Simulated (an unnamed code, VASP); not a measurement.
**One calculation of ZnAu, two programs**

```
Zn Au
1.0
     3.10967    0.00000    0.00000
     0.00000    3.10967    0.00000
     0.00000    0.00000    3.10967
Zn Au
1 1
Direct
  0.50000 0.50000 0.50000
  0.00000 0.00000 0.00000
```

Alike in both runs: task relaxation of cell and atoms; functional PBE; k mesh 6 × 6 × 6; occupations gaussian, width 0.1 eV; no spin polarisation.

|  | VASP | unnamed code |
| --- | --- | --- |
| version | VASP 6.6.1 | unnamed code |
| potentials or method | VASP PAW PBE potentials, release 64 (Zn, Au), cutoff 500 eV | scalar-relativistic, plane waves, PAW |
| valence electrons in the cell | 23 | 31 |

```csv
,VASP,unnamed code,unnamed code less VASP
"gap on the k mesh at the Fermi level, each at its own relaxed structure (eV)",none,none,-
relaxed volume (Å³/atom),16.24,16.28,+0.037
relaxed cell length with the largest relative difference (Å),3.191,3.193,+0.0024
```

A gap of «none» marks a metal or a gap that the smearing closes. VASP's potentials hold 23 valence electrons a cell and the unnamed code's 31, so a difference there can come from the potentials and not from the codes.

Spin-orbit coupling is off throughout.
